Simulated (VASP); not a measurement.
# CdHg3S4 (P-43m) in VASP: relaxation of cell and atoms with PBE

Aim: the relaxation of cell and atoms of CdHg3S4 with PBE.

Everything below comes from runs of VASP 6.6.1. Logs are shortened: lines on timing, memory, paths and dates and some standing lists are left out, and cuts for length are marked.

## Step 1: The cell of the first run

Symmetry: P-43m, No. 215, cubic system. Conventional cell: a = 5.984 Å, b = 5.984 Å, c = 5.984 Å, α = 90.00°, β = 90.00°, γ = 90.00°. Cd (site symmetry -43m) has 4 S at 2.57 Å within 3.4 Å. Within 3.4 Å of Hg (site symmetry -42m) lie 4 S at 2.60 Å. Within 3.4 Å of S (site symmetry 3m) lie 1 Cd at 2.57 Å and 3 Hg at 2.60 Å.

## Step 2: Relaxation of cell and atoms, PBE

INCAR

```
SYSTEM = CdHg3S4
  PREC = Accurate
  ENCUT = 500
  EDIFF = 1E-7
  ISMEAR = 0
  SIGMA = 0.1
  LREAL = .FALSE.
  LASPH = .TRUE.
  NELM = 120
  ALGO = Normal
  ISIF = 3
  LWAVE = .FALSE.
  LCHARG = .FALSE.
  GGA = PE
  IBRION = 2
  NSW = 100
  EDIFFG = -0.01
  GGA_COMPAT = .FALSE.
  NELMIN = 4
```

KPOINTS

```
Automatic mesh
0
G
  6 6 6
  0 0 0
```

POSCAR

```
CdHg3S4
1.0
    5.9840562877      0.0000000000      0.0000000000
    0.0000000000      5.9840562877      0.0000000000
    0.0000000000      0.0000000000      5.9840562877
Cd Hg S
1 3 4
Direct
    0.5000000000      0.5000000000      0.5000000000
    0.0000000000      0.0000000000      0.5000000000
    0.0000000000      0.5000000000      0.0000000000
    0.5000000000      0.0000000000      0.0000000000
    0.2519650093      0.2519650093      0.2519650093
    0.2519650093      0.7480349907      0.7480349907
    0.7480349907      0.2519650093      0.7480349907
    0.7480349907      0.7480349907      0.2519650093
```

Potentials or basis: VASP PAW PBE potentials, release 64 (Cd, Hg, S).

On the command line:

```sh
$ cat potpaw_PBE.64/Cd/POTCAR potpaw_PBE.64/Hg/POTCAR potpaw_PBE.64/S/POTCAR > POTCAR
$ mpirun -np 1 vasp_std > vasp.out
```

OUTCAR:

```text
SYSTEM = CdHg3S4
   PREC = Accurate
   ENCUT = 500
   EDIFF = 1E-7
   ISMEAR = 0
   LREAL = .FALSE.
   LASPH = .TRUE.
   NELM = 120
   ISIF = 3
   GGA = PE
   IBRION = 2
   NSW = 100
   EDIFFG = -0.01
   NELMIN = 4

 ion  position               nearest neighbor table
   1  0.500  0.500  0.500-   5 2.57   6 2.57   7 2.57   8 2.57
   2  0.000  0.000  0.500-   5 2.60   6 2.60   7 2.60   8 2.60
   3  0.000  0.500  0.000-   5 2.60   6 2.60   7 2.60   8 2.60
   4  0.500  0.000  0.000-   5 2.60   6 2.60   7 2.60   8 2.60
   5  0.252  0.252  0.252-   1 2.57   2 2.60   3 2.60   4 2.60
   6  0.252  0.748  0.748-   1 2.57   2 2.60   3 2.60   4 2.60
   7  0.748  0.252  0.748-   1 2.57   2 2.60   3 2.60   4 2.60
   8  0.748  0.748  0.252-   1 2.57   2 2.60   3 2.60   4 2.60

  LATTYP: Found a simple cubic cell.
 ALAT       =     5.9840562877

  Lattice vectors:

 A1 = (   5.9840562877,   0.0000000000,   0.0000000000)
 A2 = (   0.0000000000,   5.9840562877,   0.0000000000)
 A3 = (   0.0000000000,   0.0000000000,   5.9840562877)

Analysis of symmetry for initial positions (statically):
=====================================================================
 Subroutine PRICEL returns:
 Original cell was already a primitive cell.

 Routine SETGRP: Setting up the symmetry group for a
 simple cubic supercell.

 Subroutine GETGRP returns: Found 24 space group operations
 (whereof 24 operations were pure point group operations)
 out of a pool of 48 trial point group operations.

The static configuration has the point symmetry T_d .

Analysis of symmetry for dynamics (positions and initial velocities):
=====================================================================
 Subroutine PRICEL returns:
 Original cell was already a primitive cell.

 Routine SETGRP: Setting up the symmetry group for a
 simple cubic supercell.

 Subroutine GETGRP returns: Found 24 space group operations
 (whereof 24 operations were pure point group operations)
 out of a pool of 48 trial point group operations.

The dynamic configuration has the point symmetry T_d .

 Subroutine INISYM returns: Found 24 space group operations
 (whereof 24 operations are pure point group operations),
 and found     1 'primitive' translations

----------------------------------------------------------------------------------------

                                     Primitive cell

  volume of cell :     214.2827

  direct lattice vectors                    reciprocal lattice vectors
     5.984056288  0.000000000  0.000000000     0.167110728  0.000000000  0.000000000
     0.000000000  5.984056288  0.000000000     0.000000000  0.167110728  0.000000000
     0.000000000  0.000000000  5.984056288     0.000000000  0.000000000  0.167110728

  length of vectors
     5.984056288  5.984056288  5.984056288     0.167110728  0.167110728  0.167110728

  position of ions in fractional coordinates (direct lattice)
     0.500000000  0.500000000  0.500000000
     0.000000000  0.000000000  0.500000000
     0.000000000  0.500000000  0.000000000
     0.500000000  0.000000000  0.000000000
     0.251965009  0.251965009  0.251965009
     0.251965009  0.748034991  0.748034991
     0.748034991  0.251965009  0.748034991
     0.748034991  0.748034991  0.251965009

  ion indices of the primitive-cell ions
   primitive index   ion index
                 1           1
                 2           2
                 3           3
                 4           4
                 5           5
                 6           6
                 7           7
                 8           8

----------------------------------------------------------------------------------------

 KPOINTS: Automatic mesh

Automatic generation of k-mesh.
 Grid dimensions read from file:
 generate k-points for:    6    6    6

 Generating k-lattice:

  Cartesian coordinates                     Fractional coordinates (reciprocal lattice)
     0.027851788  0.000000000  0.000000000     0.166666667  0.000000000  0.000000000
     0.000000000  0.027851788  0.000000000     0.000000000  0.166666667  0.000000000
     0.000000000  0.000000000  0.027851788     0.000000000  0.000000000  0.166666667

  Length of vectors
     0.027851788  0.027851788  0.027851788

  Shift w.r.t. Gamma in fractional coordinates (k-lattice)
     0.000000000  0.000000000  0.000000000

 Subroutine IBZKPT returns following result:
 ===========================================

 Found     20 irreducible k-points:

 Following reciprocal coordinates:
            Coordinates               Weight
  0.000000  0.000000  0.000000      1.000000
  0.166667  0.000000  0.000000      6.000000
  0.333333  0.000000  0.000000      6.000000
  0.500000  0.000000  0.000000      3.000000
  0.166667  0.166667  0.000000     12.000000
  0.333333  0.166667  0.000000     24.000000
[... 12 lines left out ...]
  0.500000  0.500000  0.333333      6.000000
  0.500000  0.500000  0.500000      1.000000
   k-points           NKPTS =     20   k-points in BZ     NKDIM =     20   number of bands    NBANDS=     43
   number of dos      NEDOS =    301   number of ions     NIONS =      8
   total plane-waves  NPLWV = 110592
   dimension x,y,z NGX =    48 NGY =   48 NGZ =   48
   dimension x,y,z NGXF=    96 NGYF=   96 NGZF=   96
   ions per type =               1   3   4
   NGX,Y,Z   is equivalent  to a cutoff of  13.34, 13.34, 13.34 a.u.
   NGXF,Y,Z  is equivalent  to a cutoff of  26.67, 26.67, 26.67 a.u.
 SYSTEM =  CdHg3S4
   PREC   = accura    normal or accurate (medium, high low for compatibility)
   ISTART =      0    job   : 0-new  1-cont  2-samecut
   ICHARG =      2    charge: 1-file 2-atom 10-const
   ISPIN  =      1    spin polarized calculation?
   LNONCOLLINEAR =      F non collinear calculations
   LSORBIT =      F    spin-orbit coupling
   LASPH  =      T    aspherical Exc in radial PAW
   ENCUT  =  500.0 eV  36.75 Ry    6.06 a.u.  10.91 10.91 10.91*2*pi/ulx,y,z
   NELM   =    120;   NELMIN=  4; NELMDL= -5     # of ELM steps
   EDIFF  = 0.1E-06   stopping-criterion for ELM
   LREAL  =      F    real-space projection
   EDIFFG = -.1E-01   stopping-criterion for IOM
   NSW    =    100    number of steps for IOM
   IBRION =      2    ionic relax: 0-MD 1-quasi-New 2-CG
   NFREE  =      1    steps in history (QN), initial steepest desc. (CG)
   ISIF   =      3    stress and relaxation
   ISYM   =      2    0-nonsym 1-usesym 2-fastsym
   POTIM  = 0.5000    time-step for ionic-motion
   TEBEG  =    0.0;   TEEND  =   0.0 temperature during run
   PSTRESS=    0.0 pullay stress
   NELECT =      72.0000    total number of electrons
   NUPDOWN=      -1.0000    fix difference up-down
   EMIN   =  10.00;   EMAX   =-10.00  energy-range for DOS
   EFERMI =   0.00;   METHOD = LEGACY
   ISMEAR =     0;   SIGMA  =   0.10  broadening in eV -4-tet -1-fermi 0-gaus
   EFERMI_NEDOS =   21; number of points for ismear=-14 and -15
   IALGO  =     38    algorithm
   IMIX   =      4    mixing-type and parameters
     AMIX     =   0.40;   BMIX     =  1.00
     AMIX_MAG =   1.60;   BMIX_MAG =  1.00
  volume/ion in A,a.u.               =      26.79       180.76
  Fermi-wavevector in a.u.,A,eV,Ry     =   1.138125  2.150745 17.624017  1.295329
  Thomas-Fermi vector in A             =   2.274830
   LORBIT       =      0    0 simple, 1 ext, 2 COOP (PROOUT), +10 PAW based schemes
   GGA     = PE    functional components
   LHFCALC =     F    Hartree Fock is set to
   AEXX    =    0.0000 exact exchange contribution
   IVDW    =     0    specifies the selected vdW correction
   LEPSILON=     F    determine dielectric tensor
   LRPA    =     F    only Hartree local field effects (RPA)
 conjugate gradient relaxation of ions
 non-spin polarized calculation
 Gauss-broadening in eV      SIGMA  =   0.10
  energy-cutoff  :      500.00
  volume of cell :      214.28
 maximum number of plane-waves:      5520
 NGX is ok and might be reduce to    48

--------------------------------------- Ionic step        1  -------------------------------------------

 number of electron      72.0000006 magnetization

 Free energy of the ion-electron system (eV)
  ---------------------------------------------------
  ext. energy  EPLUGINS =         0.00000000
  ---------------------------------------------------
  free energy    TOTEN  =       -19.79396089 eV

  energy without entropy =      -19.79284292  energy(sigma->0) =      -19.79340190

------------------------ aborting loop because EDIFF is reached ----------------------------------------

  FORCE on cell =-STRESS in cart. coord.  units (eV):
  Direction    XX          YY          ZZ          XY          YZ          ZX
  --------------------------------------------------------------------------------------
  -------------------------------------------------------------------------------------
  Total        0.0154843      0.0154843      0.0154843     -0.0000000      0.0000000      0.0000000
  in kB        0.1157747      0.1157747      0.1157747     -0.0000000      0.0000000      0.0000000
  external PRESSURE =       0.1157747 kB  Pullay stress =       0.0000000 kB

 VOLUME and BASIS-vectors are now :
 -----------------------------------------------------------------------------
  energy-cutoff  :      500.00
  volume of cell :      214.28
      direct lattice vectors                 reciprocal lattice vectors
     5.984056288  0.000000000  0.000000000     0.167110728  0.000000000  0.000000000
     0.000000000  5.984056288  0.000000000     0.000000000  0.167110728  0.000000000
     0.000000000  0.000000000  5.984056288     0.000000000  0.000000000  0.167110728
[... 43 lines left out ...]
 POSITION                                       TOTAL-FORCE (eV/Angst)
 -----------------------------------------------------------------------------------
      2.99231      2.99231      2.99231         0.000000      0.000000      0.000000
      5.98462      5.98462      2.99231         0.000000      0.000000      0.000000
      5.98462      2.99231     -0.00000         0.000000      0.000000      0.000000
      2.99231      5.98462     -0.00000         0.000000     -0.000000      0.000000
      1.50721      1.50721      1.50721        -0.008718     -0.008718     -0.008718
      1.50721      4.47740      4.47740        -0.008718      0.008718      0.008718
      4.47740      1.50721      4.47740         0.008718     -0.008718      0.008718
      4.47740      4.47740      1.50721         0.008718      0.008718     -0.008718
 -----------------------------------------------------------------------------------
    total drift:                               -0.000000     -0.000000     -0.000000

  FREE ENERGIE OF THE ION-ELECTRON SYSTEM (eV)
  ---------------------------------------------------
  free  energy   TOTEN  =       -19.7940605954 eV

  energy  without entropy=      -19.7929428669  energy(sigma->0) =      -19.79350173

--------------------------------------- Ionic step        3  -------------------------------------------

 number of electron      72.0000007 magnetization

 Free energy of the ion-electron system (eV)
  ---------------------------------------------------
  ext. energy  EPLUGINS =         0.00000000
  ---------------------------------------------------
  free energy    TOTEN  =       -19.79410960 eV

  energy without entropy =      -19.79299217  energy(sigma->0) =      -19.79355088

 E-fermi :   1.3206     XC(G=0):  -8.9285

 val. band max:        1.2655171270   @ k =   0.0000   0.0000   0.0000
 cond. band min:       2.0969976731   @ k =   0.1667   0.0000   0.0000
 fundamental gap:      0.8314805461
 Fermi energy:         1.3206024011

 k-point     1 :       0.0000    0.0000    0.0000
  band No.  band energies     occupation
      1     -11.3065      2.00000
      2     -10.7233      2.00000
      3     -10.7233      2.00000
      4     -10.7233      2.00000
      5      -6.3373      2.00000
      6      -6.3373      2.00000
[... 931 lines left out ...]
 POSITION                                       TOTAL-FORCE (eV/Angst)
 -----------------------------------------------------------------------------------
      2.99268      2.99268      2.99268         0.000000      0.000000      0.000000
      0.00000      0.00000      2.99268         0.000000      0.000000      0.000000
     -0.00000      2.99268     -0.00000         0.000000      0.000000      0.000000
      2.99268     -0.00000      0.00000         0.000000      0.000000      0.000000
      1.50646      1.50646      1.50646        -0.001073     -0.001073     -0.001073
      1.50646      4.47890      4.47890        -0.001073      0.001073      0.001073
      4.47890      1.50646      4.47890         0.001073     -0.001073      0.001073
      4.47890      4.47890      1.50646         0.001073      0.001073     -0.001073
 -----------------------------------------------------------------------------------
    total drift:                               -0.000000     -0.000000     -0.000000

  FREE ENERGIE OF THE ION-ELECTRON SYSTEM (eV)
  ---------------------------------------------------
  free  energy   TOTEN  =       -19.7941095969 eV

  energy  without entropy=      -19.7929921672  energy(sigma->0) =      -19.79355088

 reached required accuracy - stopping structural energy minimisation
```

Run time: 4.2 min. Hardware: 1 thread of Oxide Virtual Turin-like, shared host; peak memory 0.4 GiB.

What came out:

| Quantity | Value |
| --- | --- |
| Free energy | -19.7941 eV |
| Relaxed volume | 26.80 Å³/atom |
| Relaxed cell | a = 5.985 Å, b = 5.985 Å, c = 5.985 Å, α = 90.00°, β = 90.00°, γ = 90.00° |
| Space group after relaxing (to 0.1 Å) | P-43m (No. 215) |
| Energy gained by relaxing | 0.0 meV/atom |
| Ionic steps | 3 |
| Pressure after relaxing | 0.0 GPa |
| Band gap on the k mesh | zero (filled and empty bands touch) |

Step by step:
| step | energy change (eV) | largest force (eV/Å) | pressure (GPa) | volume (Å³) |
| --- | --- | --- | --- | --- |
| 1 | 0.0000 | 0.0252 | 0.01 | 214.28 |
| 2 | -0.0001 | 0.0151 | 0.00 | 214.34 |
| 3 | -0.0001 | 0.0019 | -0.02 | 214.42 |

Final structure:
```
CELL_PARAMETERS angstrom
5.98536 0.00000 0.00000
0.00000 5.98536 0.00000
0.00000 0.00000 5.98536
ATOMIC_POSITIONS crystal
Cd 0.50000 0.50000 0.50000
Hg 0.00000 0.00000 0.50000
Hg 0.00000 0.50000 0.00000
Hg 0.50000 0.00000 0.00000
S 0.25169 0.25169 0.25169
S 0.25169 0.74831 0.74831
S 0.74831 0.25169 0.74831
S 0.74831 0.74831 0.25169
```

Caveat: semilocal functionals underestimate gaps, and a narrow one can read as zero; spin-orbit coupling is left out, which moves the levels of the heavy elements.

The gap in the log of VASP goes by the Fermi energy; the results here count the filled bands.